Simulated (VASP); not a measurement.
# Ho3F2 (Pm-3m) in VASP: a series of runs

Ho3F2 is run at these levels: PBE; tasks: single point, relaxation of cell and atoms.

Program: VASP 6.6.1. These are calculated values, not measurements. Logs are shortened: lines on timing, memory, paths and dates and some standing lists are left out, and cuts for length are marked.

## Step 1: The cell of the first run

It takes space group Pm-3m (No. 221, cubic). Conventional cell: a = 4.855 Å, b = 4.855 Å, c = 4.855 Å, α = 90.00°, β = 90.00°, γ = 90.00°. Ho (site symmetry 4/mmm) has 2 F at 2.43 Å within 3.2 Å. F (site symmetry m-3m) has 12 Ho at 3.43 Å and 8 F at 4.20 Å within 4.5 Å. F (site symmetry m-3m) has 6 Ho at 2.43 Å within 3.2 Å.

The cell was generated, and may not be a known phase.

## Step 2: Single point, PBE

Contents of INCAR:

```
ALGO = Normal
EDIFF = 1E-6
ENCUT = 600
GGA = PE
GGA_COMPAT = F
ISIF = 2
ISMEAR = 0
LASPH = T
LCHARG = T
LELF = T
LMAXMIX = 6
LREAL = F
LVHAR = T
LWAVE = F
NBANDS = 28
NELM = 200
PREC = Accurate
SIGMA = 0.1
```

Contents of KPOINTS:

```
k-points
0
Gamma
  8 8 8
```

Contents of POSCAR:

```
Ho3F2
1.0
    4.8550068012      0.0000000000      0.0000000000
    0.0000000000      4.8550068012      0.0000000000
    0.0000000000      0.0000000000      4.8550068012
Ho F
3 2
Direct
    0.5000000000      0.0000000000      0.0000000000
    0.0000000000      0.5000000000      0.0000000000
    0.0000000000      0.0000000000      0.5000000000
    0.5000000000      0.5000000000      0.5000000000
    0.0000000000      0.0000000000      0.0000000000
```

Potentials or basis: VASP PAW PBE potentials, release 64 (Ho_3, F), 4f in core.

The run is started by

```console
$ cat potpaw_PBE.64/Ho_3/POTCAR potpaw_PBE.64/F/POTCAR > POTCAR
$ mpirun -np 1 vasp_std > vasp.out
```

OUTCAR:

```text
EDIFF = 1E-6
   ENCUT = 600
   GGA = PE
   ISIF = 2
   ISMEAR = 0
   LASPH = T
   LREAL = F
   NELM = 200
   PREC = Accurate

 ion  position               nearest neighbor table
   1  0.500  0.000  0.000-   5 2.43   5 2.43   2 3.43   3 3.43   2 3.43   2 3.43   3 3.43   3 3.43
                             3 3.43   2 3.43
   2  0.000  0.500  0.000-   5 2.43   5 2.43   1 3.43   3 3.43   1 3.43   3 3.43   3 3.43   3 3.43
                             1 3.43   1 3.43
   3  0.000  0.000  0.500-   5 2.43   5 2.43   1 3.43   1 3.43   2 3.43   2 3.43   2 3.43   2 3.43
                             1 3.43   1 3.43
   4  0.500  0.500  0.500-
   5  0.000  0.000  0.000-   1 2.43   2 2.43   3 2.43   3 2.43   2 2.43   1 2.43

  LATTYP: Found a simple cubic cell.
 ALAT       =     4.8550068012

  Lattice vectors:

 A1 = (   4.8550068012,   0.0000000000,   0.0000000000)
 A2 = (   0.0000000000,   4.8550068012,   0.0000000000)
 A3 = (   0.0000000000,   0.0000000000,   4.8550068012)

Analysis of symmetry for initial positions (statically):
=====================================================================
 Subroutine PRICEL returns:
 Original cell was already a primitive cell.

 Routine SETGRP: Setting up the symmetry group for a
 simple cubic supercell.

 Subroutine GETGRP returns: Found 48 space group operations
 (whereof 48 operations were pure point group operations)
 out of a pool of 48 trial point group operations.

The static configuration has the point symmetry O_h .

Analysis of symmetry for dynamics (positions and initial velocities):
=====================================================================
 Subroutine PRICEL returns:
 Original cell was already a primitive cell.

 Routine SETGRP: Setting up the symmetry group for a
 simple cubic supercell.

 Subroutine GETGRP returns: Found 48 space group operations
 (whereof 48 operations were pure point group operations)
 out of a pool of 48 trial point group operations.

The dynamic configuration has the point symmetry O_h .

 Subroutine INISYM returns: Found 48 space group operations
 (whereof 48 operations are pure point group operations),
 and found     1 'primitive' translations

----------------------------------------------------------------------------------------

                                     Primitive cell

  volume of cell :     114.4378

  direct lattice vectors                    reciprocal lattice vectors
     4.855006801  0.000000000  0.000000000     0.205972935  0.000000000  0.000000000
     0.000000000  4.855006801  0.000000000     0.000000000  0.205972935  0.000000000
     0.000000000  0.000000000  4.855006801     0.000000000  0.000000000  0.205972935

  length of vectors
     4.855006801  4.855006801  4.855006801     0.205972935  0.205972935  0.205972935

  position of ions in fractional coordinates (direct lattice)
     0.500000000  0.000000000  0.000000000
     0.000000000  0.500000000  0.000000000
     0.000000000  0.000000000  0.500000000
     0.500000000  0.500000000  0.500000000
     0.000000000  0.000000000  0.000000000

  ion indices of the primitive-cell ions
   primitive index   ion index
                 1           1
                 2           2
                 3           3
                 4           4
                 5           5

----------------------------------------------------------------------------------------

 KPOINTS: k-points

Automatic generation of k-mesh.
 Grid dimensions read from file:
 generate k-points for:    8    8    8

 Generating k-lattice:

  Cartesian coordinates                     Fractional coordinates (reciprocal lattice)
     0.025746617  0.000000000  0.000000000     0.125000000  0.000000000  0.000000000
     0.000000000  0.025746617  0.000000000     0.000000000  0.125000000  0.000000000
     0.000000000  0.000000000  0.025746617     0.000000000  0.000000000  0.125000000

  Length of vectors
     0.025746617  0.025746617  0.025746617

  Shift w.r.t. Gamma in fractional coordinates (k-lattice)
     0.000000000  0.000000000  0.000000000

 Subroutine IBZKPT returns following result:
 ===========================================

 Found     35 irreducible k-points:

 Following reciprocal coordinates:
            Coordinates               Weight
  0.000000  0.000000  0.000000      1.000000
  0.125000  0.000000  0.000000      6.000000
  0.250000  0.000000  0.000000      6.000000
  0.375000  0.000000  0.000000      6.000000
  0.500000  0.000000  0.000000      3.000000
  0.125000  0.125000  0.000000     12.000000
[... 16 lines left out ...]
  0.375000  0.375000  0.125000     24.000000
  0.500000  0.375000  0.125000     24.000000
 [... further k-points ...]
   k-points           NKPTS =     35   k-points in BZ     NKDIM =     35   number of bands    NBANDS=     28
   number of dos      NEDOS =    301   number of ions     NIONS =      5
   total plane-waves  NPLWV =  64000
   dimension x,y,z NGX =    40 NGY =   40 NGZ =   40
   dimension x,y,z NGXF=    80 NGYF=   80 NGZF=   80
   ions per type =               3   2
   NGX,Y,Z   is equivalent  to a cutoff of  13.70, 13.70, 13.70 a.u.
   NGXF,Y,Z  is equivalent  to a cutoff of  27.39, 27.39, 27.39 a.u.
 SYSTEM =  unknown system
   PREC   = accura    normal or accurate (medium, high low for compatibility)
   ISTART =      0    job   : 0-new  1-cont  2-samecut
   ICHARG =      2    charge: 1-file 2-atom 10-const
   ISPIN  =      1    spin polarized calculation?
   LNONCOLLINEAR =      F non collinear calculations
   LSORBIT =      F    spin-orbit coupling
   LASPH  =      T    aspherical Exc in radial PAW
   ENCUT  =  600.0 eV  44.10 Ry    6.64 a.u.   9.70  9.70  9.70*2*pi/ulx,y,z
   NELM   =    200;   NELMIN=  2; NELMDL= -5     # of ELM steps
   EDIFF  = 0.1E-05   stopping-criterion for ELM
   LREAL  =      F    real-space projection
[... 7 lines left out ...]
   TEBEG  =    0.0;   TEEND  =   0.0 temperature during run
   PSTRESS=    0.0 pullay stress
   NELECT =      41.0000    total number of electrons
   NUPDOWN=      -1.0000    fix difference up-down
   EMIN   =  10.00;   EMAX   =-10.00  energy-range for DOS
   EFERMI =   0.00;   METHOD = LEGACY
   ISMEAR =     0;   SIGMA  =   0.10  broadening in eV -4-tet -1-fermi 0-gaus
   EFERMI_NEDOS =   21; number of points for ismear=-14 and -15
   IALGO  =     38    algorithm
   IMIX   =      4    mixing-type and parameters
     AMIX     =   0.40;   BMIX     =  1.00
     AMIX_MAG =   1.60;   BMIX_MAG =  1.00
  volume/ion in A,a.u.               =      22.89       154.45
  Fermi-wavevector in a.u.,A,eV,Ry     =   1.162732  2.197245 18.394336  1.351946
  Thomas-Fermi vector in A             =   2.299290
   LORBIT       =      0    0 simple, 1 ext, 2 COOP (PROOUT), +10 PAW based schemes
   GGA     = PE    functional components
   LHFCALC =     F    Hartree Fock is set to
   AEXX    =    0.0000 exact exchange contribution
   IVDW    =     0    specifies the selected vdW correction
   LEPSILON=     F    determine dielectric tensor
   LRPA    =     F    only Hartree local field effects (RPA)
 non-spin polarized calculation
 Gauss-broadening in eV      SIGMA  =   0.10
  energy-cutoff  :      600.00
  volume of cell :      114.44
 maximum number of plane-waves:      3887
 NGX is ok and might be reduce to    40
   NGX = 19   NGY = 19   NGZ = 19

 number of electron      40.9999966 magnetization

 Free energy of the ion-electron system (eV)
  ---------------------------------------------------
  ext. energy  EPLUGINS =         0.00000000
  ---------------------------------------------------
  free energy    TOTEN  =       -21.49872836 eV

  energy without entropy =      -21.46654183  energy(sigma->0) =      -21.48263510

 E-fermi :   3.0492     XC(G=0):  -9.7085

 val. band max:        3.0401957142   @ k =   0.3750   0.2500   0.2500
 cond. band min:       3.0496039625   @ k =   0.3750   0.2500   0.2500
 fundamental gap:      0.0094082483
 Fermi energy:         3.0491817543

 k-point     1 :       0.0000    0.0000    0.0000
  band No.  band energies     occupation
      1     -24.5764      2.00000
      2     -21.9908      2.00000
      3     -21.9908      2.00000
      4     -21.9908      2.00000
      5     -21.4848      2.00000
      6     -21.4848      2.00000
[... 20 lines left out ...]
     27       6.2509      0.00000
     28       7.2515      0.00000

 k-point     2 :       0.1250    0.0000    0.0000
  band No.  band energies     occupation
      1     -24.6207      2.00000
      2     -21.9802      2.00000
      3     -21.9802      2.00000
      4     -21.9242      2.00000
      5     -21.4887      2.00000
      6     -21.4887      2.00000
[... 20 lines left out ...]
     27       6.2077      0.00000
     28       7.0744      0.00000

 k-point     3 :       0.2500    0.0000    0.0000
  band No.  band energies     occupation
      1     -24.7199      2.00000
      2     -21.9527      2.00000
      3     -21.9527      2.00000
      4     -21.7743      2.00000
      5     -21.5018      2.00000
      6     -21.5018      2.00000
[... 20 lines left out ...]
     27       5.9271      0.00000
     28       6.2108      0.00000

 k-point     4 :       0.3750    0.0000    0.0000
  band No.  band energies     occupation
      1     -24.8102      2.00000
      2     -21.9213      2.00000
      3     -21.9213      2.00000
      4     -21.6445      2.00000
      5     -21.5221      2.00000
      6     -21.5221      2.00000
[... 578 lines left out ...]
     27       5.1272      0.00000
     28       6.0014      0.00000

 k-point    23 :       0.3750    0.3750    0.1250
  band No.  band energies     occupation
      1     -25.0613      2.00000
      2     -21.7880      2.00000
      3     -21.7432      2.00000
      4     -21.6484      2.00000
      5     -21.6106      2.00000
      6     -21.5347      2.00000
[... 20 lines left out ...]
     27       5.3226      0.00000
     28       5.6827      0.00000

 k-point    24 :       0.5000    0.3750    0.1250
  band No.  band energies     occupation
      1     -25.0938      2.00000
      2     -21.7683      2.00000
      3     -21.7557      2.00000
      4     -21.6302      2.00000
      5     -21.6265      2.00000
      6     -21.5134      2.00000
[... 20 lines left out ...]
     27       5.0526      0.00000
     28       5.4976      0.00000

 [... further k-points ...]
[... 5 lines left out ...]
  --------------------------------------------------------------------------------------
  -------------------------------------------------------------------------------------
  Total        0.2423354      0.2423354      0.2423354     -0.0000000     -0.0000000      0.0000000
  in kB        3.3927974      3.3927974      3.3927974     -0.0000000     -0.0000000      0.0000000
  external PRESSURE =       3.3927974 kB  Pullay stress =       0.0000000 kB

 VOLUME and BASIS-vectors are now :
 -----------------------------------------------------------------------------
  energy-cutoff  :      600.00
  volume of cell :      114.44
      direct lattice vectors                 reciprocal lattice vectors
     4.855006801  0.000000000  0.000000000     0.205972935  0.000000000  0.000000000
     0.000000000  4.855006801  0.000000000     0.000000000  0.205972935  0.000000000
     0.000000000  0.000000000  4.855006801     0.000000000  0.000000000  0.205972935

 POSITION                                       TOTAL-FORCE (eV/Angst)
 -----------------------------------------------------------------------------------
      2.42750      0.00000      0.00000         0.000000      0.000000      0.000000
      0.00000      2.42750      0.00000         0.000000      0.000000      0.000000
      0.00000      0.00000      2.42750         0.000000      0.000000      0.000000
      2.42750      2.42750      2.42750         0.000000      0.000000      0.000000
      0.00000      0.00000      0.00000         0.000000      0.000000      0.000000
 -----------------------------------------------------------------------------------
    total drift:                                0.000000      0.000000     -0.000000

  FREE ENERGIE OF THE ION-ELECTRON SYSTEM (eV)
  ---------------------------------------------------
  free  energy   TOTEN  =       -21.4987283627 eV

  energy  without entropy=      -21.4665418288  energy(sigma->0) =      -21.48263510
```

It took 82 s on 1 thread of Intel Xeon Platinum 8488C (Sapphire Rapids), shared host; peak memory 0.3 GiB.

What came out:

```
Free energy            : -21.4987 eV
Pressure               : 0.3 GPa
Band gap on the k mesh : zero (an odd number of electrons rules out a gap without spin polarisation)
```

Levels at points of the mesh, in eV from the Fermi level:
```csv
k point,band 16,band 17,band 18,band 19,band 20,band 21,band 22,band 23,band 24,band 25
"(0.00, 0.00, 0.00)",-3.70,-3.70,-3.60,-1.03,-1.03,-1.03,-0.92,-0.92,1.16,3.20
"(0.50, 0.00, 0.00)",-3.81,-3.81,-1.20,-1.20,-0.72,0.56,0.56,0.63,1.08,1.66
"(0.50, 0.50, 0.00)",-4.06,-3.87,-0.13,-0.13,0.50,0.63,0.92,0.92,0.96,0.97
"(0.50, 0.50, 0.50)",-3.84,-3.84,-0.73,-0.73,-0.73,-0.53,1.28,1.28,1.28,2.69
```

Caveat: spin-orbit coupling is left out, which moves the levels of the heavy elements; the 4f electrons are frozen in the core, so they carry no moment and show no levels; the run has no spin polarisation. Spin polarisation is off, so any magnetic state and its effect on volume and gap are missing.

[end of part 1 of 2]
